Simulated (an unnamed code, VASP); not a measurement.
One calculation of Zn2Si2N, two programs

```
Zn Si N
1.0
     3.63700    0.00000    0.00000
     0.00000    3.63700    0.00000
     0.00000    0.00000    5.74559
Zn Si N
2 2 1
Cartesian
  0.0000 0.0000 1.5232
  0.0000 0.0000 4.2224
  0.0000 1.8185 2.8728
  1.8185 0.0000 2.8728
  0.0000 0.0000 0.0000
```

Alike in both runs: task relaxation of cell and atoms; functional PBE; k mesh 6 × 6 × 4; occupations gaussian, width 0.1 eV; no spin polarisation.

```csv
,VASP,unnamed code
version,VASP 6.6.1,unnamed code
potentials or method,"VASP PAW PBE potentials, release 64 (Zn, Si, N), cutoff 600 eV","scalar-relativistic, plane waves, PAW"
valence electrons in the cell,37,37
```

|  | VASP | unnamed code | unnamed code less VASP |
| --- | --- | --- | --- |
| gap on the k mesh at the Fermi level, each at its own relaxed structure (eV) | none | none | - |
| relaxed volume (Å³/atom) | 18.56 | 18.56 | -0.006 |
| relaxed cell length with the largest relative difference (Å) | 7.432 | 7.439 | +0.0077 |

A gap of «none» marks a metal or a gap that the smearing closes.

Noted on VASP's run: the volume moved by over 15 %.

Cost of the runs:

|  | VASP | unnamed code |
| --- | --- | --- |
| wall time | not given | 39 s |
| run on | 1 core | 1 thread |
| processor | Intel Xeon Platinum 8259CL (Skylake/Cascade Lake) | Intel Xeon 6975P-C (Granite Rapids) |
| launch command | `mpirun -np 1 vasp_std > vasp.out` | `dft run input.yaml --threads 1 --pin off --max-ram 2560MiB --backend cpu --events-out ev --progress --plain --runs-dir out` |

Each time is that of a single run on a host shared with other jobs, which can slow it. The unnamed code's time covers its whole relaxation, of 13 steps. The unnamed code was a development build.
